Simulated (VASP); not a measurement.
**Cr: single point with r2SCAN**

Crystal: Cr.

```
Cr
1.0
     0.00000    2.88390    2.88390
     2.88390    0.00000    2.88390
     2.88390    2.88390    0.00000
Cr
4
Direct
  0.00000 0.00000 0.00000
  0.25000 0.25000 0.25000
  0.50000 0.50000 0.50000
  0.75000 0.75000 0.75000
```

| Item | Value |
| --- | --- |
| Program | VASP 6.6.1 |
| Task | single point |
| Functional | r2SCAN |
| Potentials or basis | VASP PAW PBE potentials, release 64 (Cr_pv) |
| Cutoff | 520 eV |
| k mesh | 9 × 9 × 9 |
| Occupations | fermi-dirac, width 0.08 eV |
| Spin | collinear spin, antiferromagnetic start |
| Starting moments | [3.0, 3.0, -3.0, -3.0] μB |
| Dipole correction | no |
| Further INCAR settings | ALGO = Normal; EDIFF = 1e-06; NBANDS = 36 |

| Property | Result |
| --- | --- |
| Pressure | -13.5 GPa |
| Band gap on the k mesh | zero (filled and empty bands overlap) |
| Net moment | 0.00 μB per cell |
| Valence electrons inside the program's atomic spheres | Cr 11.21 |

Levels at points of the mesh, in eV from the Fermi level:
Spin up:
```
           k point  band 22  band 23  band 24  band 25  band 26  band 27
(0.00, 0.00, 0.00)    -0.89    -0.89    -0.89     1.39     1.39     1.78
```
Spin down:
```csv
k point,band 21,band 22,band 23,band 24,band 25,band 26,band 27,band 28
"(0.00, 0.00, 0.00)",-2.38,-0.89,-0.89,-0.89,1.39,1.39,1.78,1.78
```

Wall time 7 min on 1 thread of Intel Xeon 8481C (shared host), peak memory 0.24 GiB.

Caveat: the cell stands under tension; the moments typed at the start vanished in this run; the PAW data sets were made with another functional, which shifts forces and pressure a little.
